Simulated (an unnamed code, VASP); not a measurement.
## One calculation of Rh, two programs

```xyz
6
Lattice="2.6869 0.0000 0.0000 0.0000 2.6869 0.0000 0.0000 0.0000 24.4998" Properties=species:S:1:pos:R:3 pbc="T T T"
Rh    1.3435    1.3435    7.5779
Rh    0.0000    0.0000    9.3947
Rh    1.3435    1.3435   11.2911
Rh    0.0000    0.0000   13.2086
Rh    1.3435    1.3435   15.1051
Rh    0.0000    0.0000   16.9219
```

Alike in both runs: functional r2SCAN; k mesh 13 × 13 × 1; occupations gaussian, width 0.1 eV; no spin polarisation.

The unnamed code relaxed the structure, and its values are those at the end. VASP's run is a single point on that final structure, the one shown.

```csv
,VASP,unnamed code
version,VASP 6.6.1,unnamed code
potentials or method,"VASP PAW PBE potentials, release 64 (Rh_pv)","scalar-relativistic, plane waves, PAW"
plane-wave cutoff (eV),520,500
valence electrons in the cell,90,102
```

|  | VASP | unnamed code | unnamed code less VASP |
| --- | --- | --- | --- |
| gap on the k mesh at the Fermi level (eV) | none | none | - |
| rms of the force components (eV/Å) | 0.021 | 0.002 | -0.0185 |

VASP's potentials were made for PBE, not for r2SCAN. A gap of «none» marks a metal or a gap that the smearing closes. VASP's potentials hold 90 valence electrons a cell and the unnamed code's 102, so a difference there can come from the potentials and not from the codes. The unnamed code's warnings: xc potential rough in thin density.

How long it took:

- unnamed code: 114 s of wall time on 2 threads of an Intel Xeon Platinum 8259CL (Skylake/Cascade Lake), started by `dft run input.yaml --threads 2 --pin off --max-ram 5120MiB --backend cpu --events-out ev --progress --plain --runs-dir out`.

Each time is that of a single run on a host shared with other jobs, which can slow it. The unnamed code's time covers its whole relaxation, of 4 steps. The unnamed code was a development build. These times show the scale of the cost.
